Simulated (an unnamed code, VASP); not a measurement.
# SnO: VASP beside the unnamed code

Contents of INCAR:

```
PREC     = Accurate       # precision mode
ENCUT    = 600            # plane-wave cutoff, eV
EDIFF    = 1E-7           # SCF threshold, eV
ISMEAR   = -1             # smearing method
SIGMA    = 0.15           # smearing width, eV
LREAL    = False          # projectors in reciprocal space
LASPH    = True           # aspherical terms in the spheres
NELM     = 120            # most SCF steps
ALGO     = Normal         # electronic algorithm
ISIF     = 3              # what is computed and relaxed
LWAVE    = False          # write WAVECAR
LCHARG   = False          # write CHGCAR
GGA      = CA             # functional
IBRION   = 2              # ionic algorithm
NSW      = 80             # ionic steps
EDIFFG   = -0.001         # ionic threshold
GGA_COMPAT= False        
NELMIN   = 4
```

KPOINTS

```
Automatic mesh
0
Gamma
  10 10 8
```

The input POSCAR:

```
SnO
1.0
    3.7654545195      0.0000000000      0.0000000000
    0.0000000000      3.7654545195      0.0000000000
    0.0000000000      0.0000000000      4.6574101790
Sn O
2 2
Direct
    0.5000000000      0.0000000000      0.2455748996
    0.0000000000      0.5000000000      0.7544251004
    0.0000000000      0.0000000000      0.0000000000
    0.5000000000      0.5000000000      0.0000000000
```

Input for the unnamed code:

```yaml
crystal:
  lattice:
    - [3.7654545195, 0.0, 0.0]
    - [0.0, 3.7654545195, 0.0]
    - [0.0, 0.0, 4.657410179]
  atoms:
    - { symbol: Sn, position: [0.5, 0.0, 0.2455748996] }
    - { symbol: Sn, position: [0.0, 0.5, 0.7544251004] }
    - { symbol: O, position: [0.0, 0.0, 0.0] }
    - { symbol: O, position: [0.5, 0.5, 0.0] }
basis:
  ecutwfc: 420
kpoints:
  mp_grid: { grid: [10, 10, 8] }
hamiltonian:
  xc: lda
  pseudopotentials: { kind: paw, paw: { folder: soft_1 } }
scf:
  occupations: { method: fermi_dirac, width: 0.15 }
output:
  forces: true
  stress: true
  eigenvalues: true
  write_density: true
  write_potential: true
  elf: true
  volumetric_format: npy
relax:
  adjacent_minimum: "off"
  f_tol: 0.001
  max_steps: 60
  cell: { stress_tol: 0.01 }
```

Alike in both runs: task relaxation of cell and atoms; functional LDA; k mesh 10 × 10 × 8; occupations fermi-dirac, width 0.15 eV; no spin polarisation.

```csv
,VASP,unnamed code
version,VASP 6.6.1,unnamed code
potentials or method,"VASP PAW LDA potentials, release 64 (Sn_d, O)","scalar-relativistic, plane waves, PAW"
plane-wave cutoff (eV),600,420
valence electrons in the cell,40,40
```

The unnamed code gave:

| Quantity | Value |
| --- | --- |
| gap on the k mesh at the Fermi level, each at its own relaxed structure (eV) | none |
| relaxed volume (Å³/atom) | 16.43 |
| relaxed length of the cell vector where the two differ most in proportion (Å) | 4.645 |

Task: Which values does VASP return?

Result: gap on the k mesh at the Fermi level, each at its own relaxed structure (eV): none; relaxed volume (Å³/atom): 16.38; relaxed length of the cell vector where the two differ most in proportion (Å): 4.627.

The unnamed code warns that its potentials were made for another functional, while VASP's fit it. LDA's correlation is that of Perdew and Zunger in VASP and of Perdew and Wang (1992) in the unnamed code. A gap of «none» marks a metal or a gap that the smearing closes.

Time and hardware:

- unnamed code: 78 s of wall time on 2 threads of an Intel Xeon at 2.6 GHz (Ice Lake), started by `dft run input.yaml --threads 2 --pin off --max-ram 6144MiB --backend cpu --events-out ev --progress --plain --runs-dir out`.

Each time is that of a single run on a shared host, so it is rough. The unnamed code's time covers its whole relaxation, of 8 steps. The unnamed code was a development build. These times show the scale of the cost.
